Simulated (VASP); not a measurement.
Input of a VASP 6.6.1 run:

Contents of INCAR:

```
SYSTEM = Si2Mo
  ALGO = Normal
  EDIFF = 1E-6
  ENCUT = 520
  GGA = PS
  ISIF = 2
  ISMEAR = -1
  ISYM = 0
  LASPH = .TRUE.
  LCHARG = .FALSE.
  LREAL = .FALSE.
  LWAVE = .FALSE.
  NBANDS = 18
  NELM = 80
  PREC = Accurate
  SIGMA = 0.03
```

File KPOINTS:

```
k-points
0
G
  12 12 16
  0 0 0
```

File POSCAR:

```
Si2Mo
1.0
   -1.5680000000      1.5680000000      3.9305000000
    1.5680000000     -1.5680000000      3.9305000000
    1.5680000000      1.5680000000     -3.9305000000
Si Mo
2 1
Direct
    0.3330000000      0.3330000000      0.0000000000
    0.6670000000      0.6670000000      0.0000000000
    0.0000000000      0.0000000000      0.0000000000
```

Potentials or basis: VASP PAW PBE potentials, release 64 (Si, Mo_sv).

The run is started by

```bash
$ cat potpaw_PBE.64/Si/POTCAR potpaw_PBE.64/Mo_sv/POTCAR > POTCAR
$ mpirun -np 1 vasp_std > vasp.out
```

What does it give for the band gap on the k mesh?

Zero (bands 11 and 12 overlap by 0.99 eV).

What does it give for the largest force?

0.264 eV/Å.

Forces in eV/Å, atoms in the order of the input:
```
Si   0.000  0.000  0.264
Si   0.000  0.000 -0.264
Mo   0.000  0.000  0.000
```

Caveat: the cell differs from its parent crystal (equal xx and yy strain of -2 %); the PAW data sets were made with another functional, which shifts forces and pressure a little.

Timing: the PBEsol single point behind this (3 atoms in its input) took 9.9 min of wall time on one MPI rank of Intel Xeon 6975P-C (Granite Rapids). The host was shared with other jobs.
